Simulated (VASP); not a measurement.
Input of a VASP 6.6.1 run:

The input INCAR:

```
PREC = Accurate
ENCUT = 500
EDIFF = 1E-6
ISMEAR = 0
SIGMA = 0.1
LREAL = F
LASPH = T
NELM = 120
ALGO = Normal
ISIF = 2
LWAVE = F
LCHARG = T
LELF = T
LVHAR = T
NBANDS = 16
GGA_COMPAT = F
```

The input KPOINTS:

```
Automatic mesh
0
Gamma
  6 6 6
```

The input POSCAR:

```
InP
1.0
    0.0000000000      2.9305000000      2.9305000000
    2.9305000000      0.0000000000      2.9305000000
    2.9305000000      2.9305000000      0.0000000000
In P
1 1
Direct
    0.0000000000      0.0000000000      0.0000000000
    0.2500000000      0.2500000000      0.2500000000
```

Potentials or basis: VASP PAW LDA potentials, release 64 (In_d, P).

Launch:

```bash
$ cat potpaw_LDA.64/In_d/POTCAR potpaw_LDA.64/P/POTCAR > POTCAR
$ mpirun -np 1 vasp_std > vasp.out
```

(1) Predict the pressure.

(2) Estimate the band gap on the k mesh.

Answers

(1) -1.2 GPa.

(2) 0.51 eV.

Caveat: semilocal functionals underestimate gaps, and a narrow one can read as zero; spin-orbit coupling is left out, which moves the levels of the heavy elements.

The LDA single point behind this (2 atoms in its input) took 14 s of wall time on one MPI rank of Intel Xeon 8259CL. The host was shared with other jobs.
